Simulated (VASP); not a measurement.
Ga3BAs4: single point with PBE

The system is Ga3BAs4.

```xyz
8
Lattice="-3.2689 3.2689 3.2689 3.2689 -3.2689 3.2689 3.2689 3.2689 -3.2689" Properties=species:S:1:pos:R:3 pbc="T T T"
Ga    3.2689    0.0000    0.0000
Ga    0.0000    3.2689    0.0000
Ga    0.0000    0.0000    3.2689
B     0.0000    0.0000    0.0000
As    1.6344    1.6344    1.6344
As    1.6344    1.6344   -1.6344
As    1.6344   -1.6344    1.6344
As   -1.6344    1.6344    1.6344
```

The cell was generated, and may not be a known phase.

| Item | Value |
| --- | --- |
| Program | VASP 6.6.1 |
| Task | single point |
| Functional | PBE |
| Potentials or basis | VASP PAW PBE potentials, release 64 (Ga_d, B, As) |
| Cutoff | 500 eV |
| k mesh | 4 × 4 × 4 |
| Occupations | gaussian, width 0.2 eV |
| Spin | no spin polarisation |
| Dipole correction | no |
| Further INCAR settings | ALGO = Normal; EDIFF = 1e-06; NBANDS = 41 |

The pressure is 0.0 GPa and the band gap on the k mesh is zero (bands 31 and 32 overlap by 2.23 eV).

Levels at points of the mesh, in eV from the Fermi level:
```csv
k point,band 28,band 29,band 30,band 31,band 32,band 33,band 34,band 35
"(0.00, 0.00, 0.00)",-4.79,-1.88,-0.67,-0.67,-0.67,2.54,2.54,2.94
"(0.50, 0.00, 0.00)",-1.25,-1.16,-1.08,-0.72,0.51,0.75,0.95,1.28
"(0.50, 0.50, 0.50)",-0.77,-0.77,1.55,1.55,1.55,1.75,1.75,1.75
```

It took 50 s on 1 thread of Intel(R) Xeon(R) Processor (Emerald Rapids), on a shared host, peak memory 0.27 GiB.
